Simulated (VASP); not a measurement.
# Hf8Si7O32 (a cell with a defect) in VASP: further runs, part 2 of 3

VASP 6.6.1.

## (3) Single point, PBE, collinear spin (atoms taken out, then relaxed in part)

File INCAR:

```
  PREC = Accurate
  ENCUT = 520
  EDIFF = 1E-6
  ISMEAR = 0
  SIGMA = 0.01
  LREAL = Auto
  LASPH = T
  NELM = 150
  ALGO = Normal
  ISIF = 2
  LWAVE = F
  LCHARG = T
  ISPIN = 2
  MAGMOM = 0 0 0 0 0 0 0 0 0 0 0 0 0 0 0 0 0 0 0 0.5 0 0 0 0 0 0 0 0.5 0 0 0 0.5 0 0 0 0 0 0 0 0.5 0 0 0 0 0 0 0
  LORBIT = 11
  LMAXMIX = 4
  GGA = PE
  LELF = T
  LVHAR = T
  NBANDS = 183
  LUSENCCL = F
```

File KPOINTS:

```
Automatic mesh
0
Gamma
  2 2 2
  0.5 0.5 0.5
```

File POSCAR:

```
Hf8Si7O32
1.0
    0.0000000000      6.6454904175     -6.0144475520
   -6.6454904175      0.0000000000      6.0144475520
    6.6454904175      0.0000000000      6.0144475520
Hf Si O
8 7 32
Direct
    0.5000000000      0.3750000000      0.3750000000
    0.0000000000      0.1213776992      0.6213776992
    0.5000000000      0.8750000000      0.8750000000
    0.0000000000      0.6286223008      0.1286223008
    0.5050341326      0.2510151616      0.7510151616
    0.0000000000      0.0040189710     -0.0010151616
    0.4949658674      0.7459810290      0.2459810290
    0.0000000000      0.4989848384      0.5040189710
    0.5000000000      0.6250000000      0.6250000000
    1.0000000000      0.3750000000      0.8750000000
    0.5000000000      0.1250000000      0.1250000000
    0.4975372528     -0.0013361653      0.4986638347
    0.0000000000      0.7513361653      0.7488734181
    0.5024627472      0.5011265819      0.0011265819
    0.0000000000      0.2488734181      0.2513361653
    0.3169066448      0.8165557669      0.3165557669
    0.8157373324      0.5676017143      0.5674678134
    0.3153767442      0.3179348326      0.8179348326
    0.8157373324      0.0674678134      0.0676017143
    0.0000000000      0.6790711441      0.3670607098
    0.5017381462      0.4432227248      0.6271383157
    0.0000000000      0.1931057051      0.8770635940
    0.4982618538      0.9414845786      0.1254001695
    0.1842626676      0.2517304810      0.2518643819
    0.6846232558      0.0025580884      0.5025580884
    0.1842626676      0.7518643819      0.7517304810
    0.6830933552      0.4996491221     -0.0003508779
    0.0000000000      0.8670607098      0.1790711441
    0.4982618538      0.6254001695      0.4414845786
    1.0000000000      0.3770635940      0.6931057051
    0.5017381462      0.1271383157      0.9432227248
    0.1879895657      0.0709288559      0.5709288559
    0.6839155909      0.8085154214      0.8067772752
    0.1839578889      0.5568942949      0.0568942949
    0.6839155909      0.3067772752      0.3085154214
    1.0000000000      0.2503508779      0.4334442331
    0.4998660991      0.9981356181      0.6823982857
    1.0000000000      0.7474419116      0.9320651674
    0.5001339009      0.4982695190      0.1825321866
    0.8120104343      0.8829392902      0.3829392902
    0.3160844090      0.6228616843      0.6245998305
    0.8160421110      0.3729364060      0.8729364060
    0.3160844090      0.1245998305      0.1228616843
    0.4998660991      0.1823982857      0.4981356181
    0.0000000000      0.9334442331      0.7503508779
    0.5001339009      0.6825321866      0.9982695190
    0.0000000000      0.4320651674      0.2474419116
```

Potentials or basis: VASP PAW PBE potentials, release 64 (Hf_pv, Si, O).

Run with:

```console
$ cat potpaw_PBE.64/Hf_pv/POTCAR potpaw_PBE.64/Si/POTCAR potpaw_PBE.64/O/POTCAR > POTCAR
$ mpirun -np 1 vasp_std > vasp.out
```

OUTCAR:

```text
PREC = Accurate
   ENCUT = 520
   EDIFF = 1E-6
   ISMEAR = 0
   LREAL = Auto
   LASPH = T
   NELM = 150
   ISIF = 2
   ISPIN = 2
   LORBIT = 11
   GGA = PE

 ion  position               nearest neighbor table
   1  0.500  0.375  0.375-  44 2.14  24 2.14  17 2.14  39 2.14  43 2.27  29 2.27  35 2.27  21 2.27
                             9 3.01  11 3.01   5 3.64   6 3.64   8 3.64   7 3.64
   2  0.000  0.121  0.621-  36 2.14  45 2.14  32 2.14  40 2.14  18 2.15  25 2.15  30 2.32  22 2.32
                            10 3.05   8 3.64   6 3.64   5 3.67   7 3.67
   3  0.500  0.875  0.875-  37 2.14  26 2.14  19 2.14  46 2.14  41 2.27  23 2.27  33 2.27  31 2.27
                             9 3.01  11 3.01   5 3.64   6 3.64   8 3.64   7 3.64
   4  0.000  0.629  0.129-  16 2.14  27 2.14  28 2.14  20 2.14  38 2.15  47 2.15  42 2.32  34 2.32
                            10 3.05   7 3.64   5 3.64   6 3.67   8 3.67
   5  0.505  0.251  0.751-  42 2.11  32 2.12  21 2.14  31 2.14  27 2.26  37 2.26  44 2.26  18 2.32
                            12 2.99  14 3.02   1 3.64   3 3.64   4 3.64   2 3.67
   6  0.000  0.004  0.999-  22 2.11  28 2.12  43 2.14  33 2.14  45 2.26  19 2.26  24 2.26  38 2.32
                            15 2.99  13 3.02   1 3.64   3 3.64   2 3.64   4 3.67
   7  0.495  0.746  0.246-  34 2.11  40 2.12  23 2.14  29 2.14  16 2.26  39 2.26  46 2.26  25 2.32
                            14 2.99  12 3.02   1 3.64   3 3.64   4 3.64   2 3.67
   8  0.000  0.499  0.504-  30 2.11  20 2.12  41 2.14  35 2.14  36 2.26  17 2.26  26 2.26  47 2.32
                            13 2.99  15 3.02   3 3.64   1 3.64   2 3.64   4 3.67
   9  0.500  0.625  0.625-  21 1.64  33 1.64  29 1.64  41 1.64   1 3.01   3 3.01
  10  0.000  0.375  0.875-  22 1.63  30 1.63  34 1.63  42 1.63   2 3.05   4 3.05
  11  0.500  0.125  0.125-  31 1.64  35 1.64  23 1.64  43 1.64   1 3.01   3 3.01
  12  0.498  0.999  0.499-  16 1.63  37 1.64  44 1.64  25 1.65   5 2.99   7 3.02
  13  0.000  0.751  0.749-  45 1.63  26 1.64  17 1.64  38 1.65   8 2.99   6 3.02
  14  0.502  0.501  0.001-  27 1.63  39 1.64  46 1.64  18 1.65   7 2.99   5 3.02
  15  0.000  0.249  0.251-  36 1.63  24 1.64  19 1.64  47 1.65   6 2.99   8 3.02
  16  0.317  0.817  0.317-  12 1.63   4 2.14   7 2.26
  17  0.816  0.568  0.567-  13 1.64   1 2.14   8 2.26
[... 16 lines left out ...]
  34  0.184  0.557  0.057-  10 1.63   7 2.11   4 2.32
  35  0.684  0.307  0.309-  11 1.64   8 2.14   1 2.27
  36  0.000  0.250  0.433-  15 1.63   2 2.14   8 2.26
[... 1281 lines left out ...]
    161       8.7029      0.00000
    162       8.7606      0.00000
 [bands above 162 left out]

------------------------ aborting loop because EDIFF is reached ----------------------------------------

  FORCE on cell =-STRESS in cart. coord.  units (eV):
  Direction    XX          YY          ZZ          XY          YZ          ZX
  --------------------------------------------------------------------------------------
  -------------------------------------------------------------------------------------
  Total       -0.9068855     -0.9068855     -6.5730245      0.0000000      0.0000000      0.0000000
  in kB       -2.7351631     -2.7351631    -19.8242162      0.0000000      0.0000000      0.0000000
  external PRESSURE =      -8.4315141 kB  Pullay stress =       0.0000000 kB

 VOLUME and BASIS-vectors are now :
 -----------------------------------------------------------------------------
  energy-cutoff  :      520.00
  volume of cell :      531.23
      direct lattice vectors                 reciprocal lattice vectors
     0.000000000  6.645490417 -6.014447552     0.000000000  0.150477984 -0.000000000
    -6.645490417  0.000000000  6.014447552    -0.075238992  0.075238992  0.083133155
     6.645490417  0.000000000  6.014447552     0.075238992  0.075238992  0.083133155

 POSITION                                       TOTAL-FORCE (eV/Angst)
 -----------------------------------------------------------------------------------
      0.00000      3.32275      1.50361         0.000000      0.000000     -0.000000
      3.32275      0.00000      4.46726         0.000000      0.000000     -0.048752
      0.00000      3.32275      7.51806        -0.000000      0.000000     -0.000000
     -3.32275      0.00000      4.55441         0.000000      0.000000      0.048752
      3.32275      3.35620      2.98916         0.000000      0.030395      0.008616
      6.61204      0.00000      6.03251        -0.030395      0.000000     -0.008616
[... 39 lines left out ...]
      2.09823      3.32364      7.10106        -0.125293      0.001130      0.136054
     -1.22691      0.00000      4.08686        -0.142276      0.000000      0.125586
 -----------------------------------------------------------------------------------
    total drift:                                0.000000     -0.000002     -0.000003

  FREE ENERGIE OF THE ION-ELECTRON SYSTEM (eV)
  ---------------------------------------------------
  free  energy   TOTEN  =      -414.5211915000 eV

  energy  without entropy=     -414.5206468369  energy(sigma->0) =     -414.52091917

 total charge

# of ion       s       p       d       tot
------------------------------------------
    1        0.281   6.555   1.324   8.160
    2        0.290   6.583   1.369   8.241
    3        0.281   6.555   1.324   8.160
    4        0.290   6.583   1.369   8.241
    5        0.286   6.568   1.351   8.205
    6        0.286   6.568   1.351   8.205
[... 39 lines left out ...]
   46        1.556   3.601   0.000   5.156
   47        1.558   3.577   0.000   5.136
--------------------------------------------------
tot         56.864 173.423  10.790 241.077

 magnetization (x)

# of ion       s       p       d       tot
------------------------------------------
    1       -0.000  -0.000  -0.002  -0.002
    2       -0.001   0.001  -0.019  -0.019
    3       -0.000  -0.000  -0.002  -0.002
    4       -0.001   0.001  -0.019  -0.019
    5       -0.000   0.005   0.001   0.006
    6       -0.000   0.005   0.001   0.006
[... 39 lines left out ...]
   46        0.000   0.015   0.000   0.015
   47        0.004   0.071   0.000   0.075
--------------------------------------------------
tot          0.079   3.323  -0.039   3.363
```

OSZICAR:

```text
N       E                     dE             d eps       ncg     rms          rms(c)
DAV:   1     0.203083801182E+04    0.20308E+04   -0.16732E+05  2196   0.160E+03
DAV:   2    -0.317917361549E+03   -0.23488E+04   -0.22833E+04  2630   0.405E+02
DAV:   3    -0.472768282370E+03   -0.15485E+03   -0.15336E+03  2552   0.996E+01
DAV:   4    -0.475832861006E+03   -0.30646E+01   -0.30527E+01  2600   0.147E+01
DAV:   5    -0.475903127787E+03   -0.70267E-01   -0.70140E-01  2560   0.205E+00    0.140E+02
DAV:   6    -0.414280501503E+03    0.61623E+02   -0.28937E+02  2584   0.390E+01    0.114E+02
DAV:   7    -0.414385001715E+03   -0.10450E+00   -0.19716E+01  2648   0.112E+01    0.746E+01
DAV:   8    -0.414345719994E+03    0.39282E-01   -0.34524E+00  2528   0.554E+00    0.186E+01
DAV:   9    -0.414514247173E+03   -0.16853E+00   -0.11188E+00  2472   0.297E+00    0.425E+00
DAV:  10    -0.414516697083E+03   -0.24499E-02   -0.69118E-02  2664   0.911E-01    0.195E+00
DAV:  11    -0.414521318003E+03   -0.46209E-02   -0.30342E-02  2512   0.461E-01    0.551E-01
DAV:  12    -0.414520646409E+03    0.67159E-03   -0.41794E-03  2776   0.231E-01    0.316E-01
DAV:  13    -0.414521036501E+03   -0.39009E-03   -0.11734E-03  2496   0.828E-02    0.122E-01
DAV:  14    -0.414521145463E+03   -0.10896E-03   -0.21516E-04  2880   0.420E-02    0.529E-02
DAV:  15    -0.414521175724E+03   -0.30261E-04   -0.30391E-05  2608   0.174E-02    0.251E-02
DAV:  16    -0.414521189398E+03   -0.13674E-04   -0.19714E-05  2520   0.116E-02    0.864E-03
DAV:  17    -0.414521191223E+03   -0.18248E-05   -0.18277E-06  1536   0.423E-03    0.947E-03
DAV:  18    -0.414521191500E+03   -0.27731E-06   -0.67868E-07  1368   0.225E-03
   1 F= -.41452119E+03 E0= -.41452092E+03  d E =-.544663E-03  mag=     4.0000
```

stdout:

```text
Offloading initialized ...    1 GPUs detected
 POSCAR found type information on POSCAR HfSiO
 POSCAR found :  3 types and      47 ions
 scaLAPACK will be used selectively (only on CPU)
 LDA part: xc-table for (Slater+PW92), standard interpolation
 POSCAR, INCAR and KPOINTS ok, starting setup
 FFT: planning ... GRIDC
 FFT: planning ... GRID_SOFT
 FFT: planning ... GRID
 WAVECAR not read
 entering main loop
```

Run time: 3.3 min. Hardware: 1 × NVIDIA H100 80GB with 1 thread of AMD EPYC 7R13 (Zen 3), shared host; peak memory 1.9 GiB.

Results:

```yaml
Free_energy: -414.5212 eV
Pressure: -0.8 GPa
Largest_force: 0.190 eV/Å
Band_gap_on_the_k_mesh: 0.02 eV
Net_moment: 4.00 μB per cell
Site_moments: Hf -0.00, -0.02, +0.01 (each value once); Si -0.00, +0.00 (each value once); O +0.02, +0.01, +0.07, +0.68 (each value once) μB
Valence_electrons_inside_the_program's_atomic_spheres: Hf 8.16, 8.24, 8.21 (each value once); Si 1.66, 1.67 (each value once); O 5.16, 5.14, 4.87, 5.17 (each value once)
```

Forces in eV/Å, atoms in the order of the input:
```
Hf   0.000  0.000  0.000
Hf   0.000  0.000 -0.049
Hf   0.000  0.000  0.000
Hf   0.000  0.000  0.049
Hf   0.000  0.030  0.009
Hf  -0.030  0.000 -0.009
Hf   0.000 -0.030  0.009
Hf   0.030  0.000 -0.009
Si   0.000  0.000  0.000
Si   0.000  0.000  0.000
Si   0.000  0.000  0.000
Si   0.000  0.006 -0.001
Si   0.006  0.000  0.001
Si   0.000 -0.006 -0.001
Si  -0.006  0.000  0.001
O    0.000 -0.125 -0.137
O   -0.001 -0.125 -0.136
O    0.000 -0.142 -0.126
O    0.001 -0.125 -0.136
O    0.043  0.000 -0.113
O    0.126  0.000 -0.132
O    0.138  0.000 -0.128
O    0.126  0.000 -0.132
O    0.001  0.125 -0.136
O    0.000  0.142 -0.126
O   -0.001  0.125 -0.136
O    0.000  0.125 -0.137
O   -0.043  0.000 -0.113
O   -0.126  0.000 -0.132
O   -0.138  0.000 -0.128
O   -0.126  0.000 -0.132
O    0.000  0.043  0.113
O    0.000  0.126  0.132
O    0.000  0.138  0.128
O    0.000  0.126  0.132
O    0.125  0.000  0.137
O    0.125 -0.001  0.136
O    0.142  0.000  0.126
O    0.125  0.001  0.136
O    0.000 -0.043  0.113
O    0.000 -0.126  0.132
O    0.000 -0.138  0.128
O    0.000 -0.126  0.132
O   -0.125 -0.001  0.136
O   -0.125  0.000  0.137
O   -0.125  0.001  0.136
O   -0.142  0.000  0.126
```

Caveat: the cell differs from its parent crystal (atoms taken out, then relaxed in part); spin-orbit coupling is left out, which moves the levels of the heavy elements.

## (4) Single point, PBE, collinear spin (atoms taken out, then relaxed in part)

File INCAR:

```
SYSTEM = Hf8Si7O32
  ALGO = Normal
  EDIFF = 1E-7
  ENCUT = 520
  GGA = PE
  ISIF = 2
  ISMEAR = 0
  ISPIN = 2
  LASPH = .True.
  LCHARG = .False.
  LMAXMIX = 4
  LORBIT = 11
  LREAL = Auto
  LUSENCCL = .False.
  LWAVE = .False.
  MAGMOM = 0 0 0 0 0 0 0 0 0 0 0 0 0 0 0 0 0 0 0 0.25 0 0 0 0 0 0 0 0.25 0 0 0 0.25 0 0 0 0 0 0 0 0.25 0 0 0 0 0 0 0
  NBANDS = 183
  NELECT = 301.0
  NELM = 150
  PREC = Accurate
  SIGMA = 0.01
```

KPOINTS is that of step 3.

File POSCAR:

```
Hf8Si7O32
1.0
    0.0000000000      6.6454904175     -6.0144475520
   -6.6454904175      0.0000000000      6.0144475520
    6.6454904175      0.0000000000      6.0144475520
Hf Si O
8 7 32
Direct
    0.5000000000      0.3750000000      0.3750000000
    0.0000000000      0.1199518467      0.6199518467
    0.5000000000      0.8750000000      0.8750000000
    0.0000000000      0.6300481533      0.1300481533
    0.5013702639      0.2498993476      0.7498993476
    0.0000000000      0.0014709163      0.0001006524
    0.4986297361      0.7485290837      0.2485290837
    0.0000000000      0.5001006524      0.5014709163
    0.5000000000      0.6250000000      0.6250000000
    1.0000000000      0.3750000000      0.8750000000
    0.5000000000      0.1250000000      0.1250000000
    0.4966689037     -0.0014127600      0.4985872400
    0.0000000000      0.7514127600      0.7480816638
    0.5033310963      0.5019183362      0.0019183362
    0.0000000000      0.2480816638      0.2514127600
    0.3191113280      0.8166875835      0.3166875835
    0.8154173767      0.5684723592      0.5661016493
    0.3142445421      0.3198548503      0.8198548503
    0.8154173767      0.0661016493      0.0684723592
    0.0000000000      0.6728553673      0.3652714722
    0.5036649903      0.4445096038      0.6277351122
    0.0000000000      0.1932569645      0.8783188978
    0.4963350097      0.9408446135      0.1240701219
    0.1845826233      0.2506842726      0.2530549825
    0.6857554579      0.0056103082      0.5056103082
    0.1845826233      0.7530549825      0.7506842726
    0.6808886720      0.4975762555     -0.0024237445
    0.0000000000      0.8652714722      0.1728553673
    0.4963350097      0.6240701219      0.4408446135
    1.0000000000      0.3783188978      0.6932569645
    0.5036649903      0.1277351122      0.9445096038
    0.1924161049      0.0771446327      0.5771446327
    0.6832255084      0.8091553865      0.8054903962
    0.1850619333      0.5567430355      0.0567430355
    0.6832255084      0.3054903962      0.3091553865
    1.0000000000      0.2524237445      0.4333124165
    0.4976292902      0.9969450175      0.6815276408
    1.0000000000      0.7443896918      0.9301451497
    0.5023707098      0.4993157274      0.1838983507
    0.8075838951      0.8847285278      0.3847285278
    0.3167744916      0.6222648878      0.6259298781
    0.8149380667      0.3716811022      0.8716811022
    0.3167744916      0.1259298781      0.1222648878
    0.4976292902      0.1815276408      0.4969450175
    0.0000000000      0.9333124165      0.7524237445
    0.5023707098      0.6838983507      0.9993157274
    0.0000000000      0.4301451497      0.2443896918
```

Run with:

```console
$ cat potpaw_PBE.64/Hf_pv/POTCAR potpaw_PBE.64/Si/POTCAR potpaw_PBE.64/O/POTCAR > POTCAR
$ mpirun -np 1 vasp_std > vasp.out
```

Wall time 3 min (1 × NVIDIA H100 80GB with 1 thread of AMD EPYC 7R13 (Zen 3), shared host); peak memory 1.9 GiB.

Results (log left out):

| Item | Value |
| --- | --- |
| Free energy | -411.6940 eV |
| Largest force | 0.193 eV/Å |
| Net moment | 3.00 μB per cell |
| Site moments | Hf -0.00, -0.01, +0.01 (each value once); Si +0.00, +0.01 (each value once); O +0.00, +0.01, +0.07, +0.52 (each value once) μB |
| Valence electrons inside the program's atomic spheres | Hf 8.19, 8.27, 8.25 (each value once); Si 1.67, 1.68 (each value once); O 5.17, 5.16, 5.14, 4.93 (each value once) |

Forces on the atoms (eV/Å):
```
Hf   0.000  0.000  0.000
Hf   0.000  0.000 -0.051
Hf   0.000  0.000  0.000
Hf   0.000  0.000  0.051
Hf   0.000  0.040  0.002
Hf  -0.040  0.000 -0.002
Hf   0.000 -0.040  0.002
Hf   0.040  0.000 -0.002
Si   0.000  0.000  0.000
Si   0.000  0.000  0.000
Si   0.000  0.000  0.000
Si   0.000 -0.016  0.015
Si  -0.016  0.000 -0.015
Si   0.000  0.016  0.015
Si   0.016  0.000 -0.015
O    0.000 -0.121 -0.138
O    0.001 -0.133 -0.140
O    0.000 -0.132 -0.129
O   -0.001 -0.133 -0.140
O    0.044  0.000 -0.110
O    0.126 -0.006 -0.137
O    0.140  0.000 -0.122
O    0.126  0.006 -0.137
O   -0.001  0.133 -0.140
O    0.000  0.132 -0.129
O    0.001  0.133 -0.140
O    0.000  0.121 -0.138
O   -0.044  0.000 -0.110
O   -0.126  0.006 -0.137
O   -0.140  0.000 -0.122
O   -0.126 -0.006 -0.137
O    0.000  0.044  0.110
O    0.006  0.126  0.137
O    0.000  0.140  0.122
O   -0.006  0.126  0.137
O    0.121  0.000  0.138
O    0.133  0.001  0.140
O    0.132  0.000  0.129
O    0.133 -0.001  0.140
O    0.000 -0.044  0.110
O   -0.006 -0.126  0.137
O    0.000 -0.140  0.122
O    0.006 -0.126  0.137
O   -0.133  0.001  0.140
O   -0.121  0.000  0.138
O   -0.133 -0.001  0.140
O   -0.132  0.000  0.129
```

Levels at points of the mesh, in eV from the Fermi level:
Spin up:
| k point | band 148 | band 149 | band 150 | band 151 | band 152 | band 153 | band 154 | band 155 | band 156 | band 157 |
| --- | --- | --- | --- | --- | --- | --- | --- | --- | --- | --- |
| (0.25, 0.25, 0.25) | -0.70 | -0.60 | -0.60 | -0.55 | -0.51 | 5.07 | 5.07 | 5.24 | 5.24 | 5.41 |
Spin down:
```csv
k point,band 147,band 148,band 149,band 150,band 151,band 152
"(0.25, 0.25, 0.25)",-0.32,-0.24,-0.22,0.39,0.41,0.41
```

Caveat: the cell carries a net charge on a neutralising background, which shifts energy and pressure; the cell differs from its parent crystal (atoms taken out, then relaxed in part); the cell is charged against a uniform background, so pressure and absolute levels hang on convention; spin-orbit coupling is left out, which moves the levels of the heavy elements.

(Continued in part 3 of 3.)
